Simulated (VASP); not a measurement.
A run of VASP 6.6.1 is set up as follows.

INCAR

```
PREC = Accurate ; ENCUT = 600
EDIFF = 1E-7 ; ISMEAR = 0
SIGMA = 0.2 ; LREAL = False
LASPH = True ; NELM = 200
ALGO = Normal ; ISIF = 3
LWAVE = False ; LCHARG = False
GGA = PE ; IBRION = 2
NSW = 36 ; EDIFFG = -0.08
GGA_COMPAT = False ; NELMIN = 4
LMAXMIX = 6
```

Contents of KPOINTS:

```
Automatic mesh
0
Gamma
  7 7 4
```

File POSCAR:

```
ErBe
1.0
    3.4173621900      0.0000000000      0.0000000000
   -1.7086811000      2.9595224700      0.0000000000
    0.0000000000      0.0000000000      5.0819754100
Er Be
2 2
Direct
    0.3333333300      0.6666666700      0.2500000000
    0.6666666700      0.3333333300      0.7500000000
    0.0000000000      0.0000000000      0.0000000000
    0.0000000000      0.0000000000      0.5000000000
```

Potentials or basis: VASP PAW PBE potentials, release 64 (Er_3, Be), 4f in core.

Launch:

```sh
$ cat potpaw_PBE.64/Er_3/POTCAR potpaw_PBE.64/Be/POTCAR > POTCAR
$ mpirun -np 1 vasp_std > vasp.out
```

Problem. Estimate the band gap on the k mesh.

Solution. Zero (bands 11 and 12 overlap by 2.05 eV).

Problem. What does it give for the space group after relaxing (to 0.1 Å)?

Solution. P6_3/mmc (No. 194).

Problem. What does it give for the relaxed volume?

Solution. 21.63 Å³/atom.

Problem. Estimate the relaxed cell.

Solution. a = 3.713 Å, b = 3.713 Å, c = 7.247 Å, α = 90.00°, β = 90.00°, γ = 120.00°.

The path:
```tsv
step	energy change (eV)	largest force (eV/Å)	pressure (GPa)	volume (Å³)
1	0.0000	0.0000	66.70	51.40
2	-5.2893	0.0000	-6.43	102.24
3	-5.6096	0.0000	0.36	87.69
4	-5.6097	0.0000	-0.19	88.55
5	-5.6137	0.0000	-0.25	88.68
6	-5.6281	0.0000	-0.43	89.07
7	-5.6550	0.0000	-0.90	89.75
8	-5.6936	0.0000	-1.87	90.74
9	-5.7622	0.0000	-2.96	91.37
10	-5.7500	0.0000	-2.54	91.25
11	-5.7667	0.0000	-2.80	91.37
12	-5.7638	0.0000	-2.73	91.35
13	-5.7659	0.0000	-2.71	91.29
14	-5.7714	0.0000	-2.66	91.10
15	-5.7786	0.0000	-2.52	90.71
16	-5.7797	0.0000	-2.19	89.86
17	-5.7812	0.0000	-2.38	90.32
18	-5.7870	0.0000	-2.16	89.94
19	-5.8011	0.0000	-1.46	88.79
20	-5.8122	0.0000	0.05	86.52
```

Caveat: the volume moved by over 15 % at a fixed basis, so the end points are rough; spin-orbit coupling is left out, which moves the levels of the heavy elements; the 4f electrons are frozen in the core, so they carry no moment and show no levels. Spin polarisation is off, so any magnetic state and its effect on volume and gap are missing.

The PBE cell relaxation behind this (4 atoms in its input) took 3.7 min of wall time on one MPI rank of Intel Xeon 6975P-C (Granite Rapids). The host was shared with other jobs, which can slow a run.
